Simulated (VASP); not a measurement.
Write the native input for VASP 6.6.1 that does the following.

- Task: single point
- Functional: PBE
- Potentials or basis: VASP PAW PBE potentials, release 64 (Zr_sv, Cl)
- Cutoff: 500 eV
- k mesh: 4 × 4 × 4
- Occupations: gaussian, width 0.2 eV
- Spin: no spin polarisation
- Dipole correction: no
- Further INCAR settings: ALGO = Normal; EDIFF = 1e-06; NBANDS = 42

The structure of Zr5Cl lies in POSCAR:

```
Zr5Cl
1.0
    0.0000000000      4.1593659092      4.1593659092
    4.1593659092      0.0000000000      4.1593659092
    4.1593659092      4.1593659092      0.0000000000
Zr Cl
5 1
Direct
    0.2500000000      0.2500000000      0.2500000000
    0.6203817523      0.6203817523      0.6203817523
    0.6203817523      0.6203817523      0.1388547432
    0.6203817523      0.1388547432      0.6203817523
    0.1388547432      0.6203817523      0.6203817523
    0.0000000000      0.0000000000      0.0000000000
```

The cell was generated, and may not be a known phase.

One way to write it, as run:

INCAR

```
PREC = Accurate
ENCUT = 500
EDIFF = 1E-6
ISMEAR = 0
SIGMA = 0.2
LREAL = False
LASPH = True
NELM = 120
ALGO = Normal
ISIF = 2
LWAVE = False
LCHARG = False
GGA = PE
NBANDS = 42
GGA_COMPAT = False
```

KPOINTS

```
Automatic mesh
0
Gamma
  4 4 4
```

Potentials or basis: VASP PAW PBE potentials, release 64 (Zr_sv, Cl).

The run is started by

```bash
$ cat potpaw_PBE.64/Zr_sv/POTCAR potpaw_PBE.64/Cl/POTCAR > POTCAR
$ mpirun -np 1 vasp_std > vasp.out
```

Results of the run:

```json
{
  "Pressure": "0.1 GPa",
  "Largest force": "0.047 eV/Å",
  "Band gap on the k mesh": "zero (an odd number of electrons rules out a gap without spin polarisation)"
}
```

Run time: 64 s on 1 thread of Intel(R) Xeon(R) Processor (Emerald Rapids) (shared host), peak memory 0.32 GiB.
